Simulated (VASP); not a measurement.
# Pt2Cl (Fd-3m) in VASP: relaxation of cell and atoms with PBE

Aim: the relaxation of cell and atoms of Pt2Cl with PBE.

Everything below comes from runs of VASP 6.6.1. Logs are shortened: lines on timing, memory, paths and dates and some standing lists are left out, and cuts for length are marked.

## (1) The cell of the first run

The structure is cubic, space group Fd-3m (No. 227). The conventional cell has a = 7.698 Å, b = 7.698 Å, c = 7.698 Å, α = 90.00°, β = 90.00°, γ = 90.00°. Pt (site symmetry -3m) has 6 Pt at 2.72 Å and 6 Cl at 3.19 Å within 3.6 Å. Cl (site symmetry -43m) has 12 Pt at 3.19 Å and 4 Cl at 3.33 Å within 4.2 Å.

The cell was generated, and may not be a known phase.

## (2) Relaxation of cell and atoms, PBE

INCAR

```
  PREC = Accurate
  ENCUT = 500
  EDIFF = 1E-7
  ISMEAR = 0
  SIGMA = 0.2
  LREAL = F
  LASPH = T
  NELM = 120
  ALGO = Normal
  ISIF = 3
  LWAVE = F
  LCHARG = F
  GGA = PE
  IBRION = 2
  NSW = 36
  EDIFFG = -0.08
  GGA_COMPAT = F
  NELMIN = 4
```

KPOINTS

```
regular mesh
0
Gamma
  4 4 4
```

POSCAR

```
Pt2Cl
1.0
    0.0000000000      3.8491928900      3.8491928900
    3.8491928900      0.0000000000      3.8491928900
    3.8491928900      3.8491928900      0.0000000000
Pt Cl
4 2
Direct
    0.6250000000      0.6250000000      0.1250000000
    0.6250000000      0.1250000000      0.6250000000
    0.6250000000      0.6250000000      0.6250000000
    0.1250000000      0.6250000000      0.6250000000
    0.2500000000      0.2500000000      0.2500000000
    0.0000000000      0.0000000000      0.0000000000
```

Potentials or basis: VASP PAW PBE potentials, release 64 (Pt, Cl).

Run with:

```
$ cat potpaw_PBE.64/Pt/POTCAR potpaw_PBE.64/Cl/POTCAR > POTCAR
$ mpirun -np 1 vasp_std > vasp.out
```

OUTCAR:

```text
PREC = Accurate
   ENCUT = 500
   EDIFF = 1E-7
   ISMEAR = 0
   LREAL = F
   LASPH = T
   NELM = 120
   ISIF = 3
   GGA = PE
   IBRION = 2
   NSW = 36
   EDIFFG = -0.08
   NELMIN = 4

 ion  position               nearest neighbor table
   1  0.625  0.625  0.125-   3 2.72   2 2.72   3 2.72   4 2.72   2 2.72   4 2.72
   2  0.625  0.125  0.625-   3 2.72   1 2.72   1 2.72   3 2.72   4 2.72   4 2.72
   3  0.625  0.625  0.625-   1 2.72   2 2.72   4 2.72   1 2.72   2 2.72   4 2.72
   4  0.125  0.625  0.625-   3 2.72   1 2.72   2 2.72   1 2.72   2 2.72   3 2.72
   5  0.250  0.250  0.250-
   6  0.000  0.000  0.000-

  LATTYP: Found a face centered cubic cell.
 ALAT       =     7.6983857800

  Lattice vectors:

 A1 = (   0.0000000000,   3.8491928900,   3.8491928900)
 A2 = (   3.8491928900,   0.0000000000,   3.8491928900)
 A3 = (   3.8491928900,   3.8491928900,   0.0000000000)

Analysis of symmetry for initial positions (statically):
=====================================================================
 Subroutine PRICEL returns:
 Original cell was already a primitive cell.

 Routine SETGRP: Setting up the symmetry group for a
 face centered cubic supercell.

 Subroutine GETGRP returns: Found 48 space group operations
 (whereof 24 operations were pure point group operations)
 out of a pool of 48 trial point group operations.

The static configuration has the point symmetry T_d .
 The point group associated with its full space group is O_h .

Analysis of symmetry for dynamics (positions and initial velocities):
=====================================================================
 Subroutine PRICEL returns:
 Original cell was already a primitive cell.

 Routine SETGRP: Setting up the symmetry group for a
 face centered cubic supercell.

 Subroutine GETGRP returns: Found 48 space group operations
 (whereof 24 operations were pure point group operations)
 out of a pool of 48 trial point group operations.

The dynamic configuration has the point symmetry T_d .
 The point group associated with its full space group is O_h .

 Subroutine INISYM returns: Found 48 space group operations
 (whereof 24 operations are pure point group operations),
 and found     1 'primitive' translations

----------------------------------------------------------------------------------------

                                     Primitive cell

[... 68 lines left out ...]
   ions per type =               4   2
   NGX,Y,Z   is equivalent  to a cutoff of  12.22, 12.22, 12.22 a.u.
   NGXF,Y,Z  is equivalent  to a cutoff of  24.43, 24.43, 24.43 a.u.
 SYSTEM =  unknown system
   PREC   = accura    normal or accurate (medium, high low for compatibility)
   ISTART =      0    job   : 0-new  1-cont  2-samecut
   ICHARG =      2    charge: 1-file 2-atom 10-const
   ISPIN  =      1    spin polarized calculation?
   LNONCOLLINEAR =      F non collinear calculations
   LSORBIT =      F    spin-orbit coupling
   LASPH  =      T    aspherical Exc in radial PAW
   ENCUT  =  500.0 eV  36.75 Ry    6.06 a.u.   9.92  9.92  9.92*2*pi/ulx,y,z
   NELM   =    120;   NELMIN=  4; NELMDL= -5     # of ELM steps
   EDIFF  = 0.1E-06   stopping-criterion for ELM
   LREAL  =      F    real-space projection
   EDIFFG = -.8E-01   stopping-criterion for IOM
   NSW    =     36    number of steps for IOM
   IBRION =      2    ionic relax: 0-MD 1-quasi-New 2-CG
   NFREE  =      1    steps in history (QN), initial steepest desc. (CG)
   ISIF   =      3    stress and relaxation
   ISYM   =      2    0-nonsym 1-usesym 2-fastsym
   POTIM  = 0.5000    time-step for ionic-motion
   TEBEG  =    0.0;   TEEND  =   0.0 temperature during run
   PSTRESS=    0.0 pullay stress
   NELECT =      54.0000    total number of electrons
   NUPDOWN=      -1.0000    fix difference up-down
   EMIN   =  10.00;   EMAX   =-10.00  energy-range for DOS
   EFERMI =   0.00;   METHOD = LEGACY
   ISMEAR =     0;   SIGMA  =   0.20  broadening in eV -4-tet -1-fermi 0-gaus
   EFERMI_NEDOS =   21; number of points for ismear=-14 and -15
   IALGO  =     38    algorithm
   IMIX   =      4    mixing-type and parameters
     AMIX     =   0.40;   BMIX     =  1.00
     AMIX_MAG =   1.60;   BMIX_MAG =  1.00
  volume/ion in A,a.u.               =      19.01       128.29
  Fermi-wavevector in a.u.,A,eV,Ry     =   1.275929  2.411156 22.150204  1.627994
  Thomas-Fermi vector in A             =   2.408613
   LORBIT       =      0    0 simple, 1 ext, 2 COOP (PROOUT), +10 PAW based schemes
   GGA     = PE    functional components
   LHFCALC =     F    Hartree Fock is set to
   AEXX    =    0.0000 exact exchange contribution
   IVDW    =     0    specifies the selected vdW correction
   LEPSILON=     F    determine dielectric tensor
   LRPA    =     F    only Hartree local field effects (RPA)
 conjugate gradient relaxation of ions
 non-spin polarized calculation
 Gauss-broadening in eV      SIGMA  =   0.20
  energy-cutoff  :      500.00
  volume of cell :      114.06
 maximum number of plane-waves:      2914
   NGX = 19   NGY = 19   NGZ = 19

--------------------------------------- Ionic step        1  -------------------------------------------

 number of electron      53.9999998 magnetization

 Free energy of the ion-electron system (eV)
  ---------------------------------------------------
  ext. energy  EPLUGINS =         0.00000000
  ---------------------------------------------------
  free energy    TOTEN  =       -23.38701968 eV

  energy without entropy =      -23.18752454  energy(sigma->0) =      -23.28727211

------------------------ aborting loop because EDIFF is reached ----------------------------------------

  FORCE on cell =-STRESS in cart. coord.  units (eV):
  Direction    XX          YY          ZZ          XY          YZ          ZX
  --------------------------------------------------------------------------------------
  -------------------------------------------------------------------------------------
  Total       -2.0719905     -2.0719905     -2.0719905      0.0000000      0.0000000      0.0000000
  in kB      -29.1044453    -29.1044453    -29.1044453      0.0000000      0.0000000      0.0000000
  external PRESSURE =     -29.1044453 kB  Pullay stress =       0.0000000 kB
[... 67 lines left out ...]
--------------------------------------- Ionic step        3  -------------------------------------------

 number of electron      53.9999997 magnetization

 Free energy of the ion-electron system (eV)
  ---------------------------------------------------
  ext. energy  EPLUGINS =         0.00000000
  ---------------------------------------------------
  free energy    TOTEN  =       -23.41389433 eV

  energy without entropy =      -23.21940648  energy(sigma->0) =      -23.31665041

 E-fermi :   6.4376     XC(G=0): -11.4986

 val. band max:        6.4317047696   @ k =   0.5000   0.0000   0.0000
 cond. band min:       6.4759498275   @ k =   0.2500   0.2500   0.0000
 fundamental gap:      0.0442450579
 Fermi energy:         6.4376212480

 k-point     1 :       0.0000    0.0000    0.0000
  band No.  band energies     occupation
      1      -8.7759      2.00000
      2      -7.7780      2.00000
      3      -1.3101      2.00000
      4       1.2243      2.00000
      5       1.2243      2.00000
      6       1.2243      2.00000
[... 302 lines left out ...]
  FREE ENERGIE OF THE ION-ELECTRON SYSTEM (eV)
  ---------------------------------------------------
  free  energy   TOTEN  =       -23.4138943300 eV

  energy  without entropy=      -23.2194064833  energy(sigma->0) =      -23.31665041

 reached required accuracy - stopping structural energy minimisation
```

OSZICAR:

```text
N       E                     dE             d eps       ncg     rms          rms(c)
DAV:   1     0.328827213022E+03    0.32883E+03   -0.26046E+04   512   0.151E+03
DAV:   2    -0.573256675542E+01   -0.33456E+03   -0.32302E+03   600   0.305E+02
DAV:   3    -0.251241663452E+02   -0.19392E+02   -0.18630E+02   632   0.647E+01
[... 33 lines left out ...]
DAV:   6    -0.234138820864E+02   -0.22827E-03   -0.75398E-04   608   0.165E-01    0.735E-02
DAV:   7    -0.234138982824E+02   -0.16196E-04   -0.91106E-05   528   0.516E-02    0.429E-02
DAV:   8    -0.234138951076E+02    0.31748E-05   -0.91604E-06   536   0.184E-02    0.197E-02
DAV:   9    -0.234138943742E+02    0.73340E-06   -0.75830E-07   536   0.393E-03    0.405E-03
DAV:  10    -0.234138943300E+02    0.44230E-07   -0.45624E-08   256   0.133E-03
   3 F= -.23413894E+02 E0= -.23316650E+02  d E =-.268747E-01
```

CONTCAR:

```text
Pt2Cl
   1.00000000000000
     0.0000000000000000    3.8166830173938098    3.8166830173938098
     3.8166830173938098    0.0000000000000000    3.8166830173938098
     3.8166830173938098    3.8166830173938098    0.0000000000000000
  Pt              Cl
     4     2
Direct
     0.6250000000000000    0.6250000000000000    0.1250000000000000
     0.6250000000000000    0.1250000000000000    0.6250000000000000
     0.6250000000000000    0.6250000000000000    0.6250000000000000
     0.1250000000000000    0.6250000000000000    0.6250000000000000
     0.2500000000000000    0.2500000000000000    0.2500000000000000
     0.0000000000000000    0.0000000000000000    0.0000000000000000

  0.00000000E+00  0.00000000E+00  0.00000000E+00
  0.00000000E+00  0.00000000E+00  0.00000000E+00
  0.00000000E+00  0.00000000E+00  0.00000000E+00
  0.00000000E+00  0.00000000E+00  0.00000000E+00
  0.00000000E+00  0.00000000E+00  0.00000000E+00
  0.00000000E+00  0.00000000E+00  0.00000000E+00
```

Run time: 64 s. Hardware: 1 thread of Intel Xeon (Emerald Rapids), shared host; peak memory 0.26 GiB.

Results:

```
Free energy                           : -23.4139 eV
Relaxed volume                        : 18.53 Å³/atom
Relaxed cell                          : a = 5.398 Å, b = 5.398 Å, c = 5.398 Å, α = 60.00°, β = 60.00°, γ = 60.00°
Space group after relaxing (to 0.1 Å) : Fd-3m (No. 227)
Energy gained by relaxing             : 4.5 meV/atom
Ionic steps                           : 3
Pressure after relaxing               : 0.0 GPa
Band gap on the k mesh                : zero (bands 27 and 28 overlap by 1.66 eV)
```

The path:
```csv
step,energy change (eV),largest force (eV/Å),pressure (GPa),volume (Å³)
1,0.0000,0.0000,-2.91,114.06
2,0.0001,0.0000,3.26,108.46
3,-0.0269,0.0000,-0.01,111.20
```

Final structure:
```
Pt Cl
1.0
     0.00000    3.81668    3.81668
     3.81668    0.00000    3.81668
     3.81668    3.81668    0.00000
Pt Cl
4 2
Direct
  0.62500 0.62500 0.12500
  0.62500 0.12500 0.62500
  0.62500 0.62500 0.62500
  0.12500 0.62500 0.62500
  0.25000 0.25000 0.25000
  0.00000 0.00000 0.00000
```

Levels at points of the mesh, in eV from the Fermi level:
| k point | band 23 | band 24 | band 25 | band 26 | band 27 | band 28 | band 29 | band 30 | band 31 | band 32 |
| --- | --- | --- | --- | --- | --- | --- | --- | --- | --- | --- |
| (0.00, 0.00, 0.00) | -0.61 | -0.61 | -0.46 | -0.46 | 1.38 | 1.38 | 1.38 | 1.68 | 4.53 | 4.53 |
| (0.50, 0.00, 0.00) | -0.84 | -0.66 | -0.61 | -0.61 | -0.01 | -0.01 | 0.44 | 1.38 | 4.12 | 5.13 |
| (0.50, 0.50, 0.00) | -0.57 | -0.57 | -0.53 | -0.53 | -0.08 | -0.08 | -0.07 | -0.07 | 4.85 | 4.85 |

Caveat: spin-orbit coupling is left out, which moves the levels of the heavy elements.

The gap in the log of VASP goes by the Fermi energy; the results here count the filled bands.